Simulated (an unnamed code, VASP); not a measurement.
**Ga4PN3: VASP beside the unnamed code**

```xyz
8
Lattice="6.2081 -1.6757 0.0237 6.2081 1.6757 0.0237 -2.7058 0.0000 5.1343" Properties=species:S:1:pos:R:3 pbc="T T T"
N    10.6958    0.0000    3.5299
N     9.0639    0.0000    0.4793
N     5.6670    0.0000    0.8369
Ga   -0.0458    0.0000    4.5360
Ga   10.8769    0.0000    1.4480
Ga    7.4694    0.0000    1.6178
Ga    3.5437    0.0000    4.0381
P     1.5595    0.0000    2.9934
```

Alike in both runs: task single point; functional r2SCAN; k mesh 8 × 8 × 6; occupations fermi-dirac, width 0.02 eV; no spin polarisation.

|  | VASP | unnamed code |
| --- | --- | --- |
| version | VASP 6.6.1 | unnamed code |
| potentials or method | VASP PAW PBE potentials, release 64 (N, Ga_d, P) | plane waves, PAW |
| plane-wave cutoff (eV) | 520 | 500 |
| valence electrons in the cell | 72 | 72 |

```tsv
	VASP	unnamed code	unnamed code less VASP
pressure (GPa)	0.5	0.0	-0.53
rms of the force components (eV/Å)	0.028	0.004	-0.0238
```

VASP's potentials were made for PBE, not for r2SCAN. With one functional, cell and mesh, what is left measures potentials, basis and numerics.

Time and hardware:

- unnamed code: 47 s of wall time on 2 threads of an AMD EPYC 7R13 (Zen 3), started by `dft run input.yaml --threads 2 --pin off --max-ram 29491MiB --backend cpu --events-out ev --progress --plain --runs-dir out`.

Each run was timed once on a host shared with other jobs, which can slow it. A run may also have computed things that aren't shown. The unnamed code was a development build. These times show the scale of the cost.
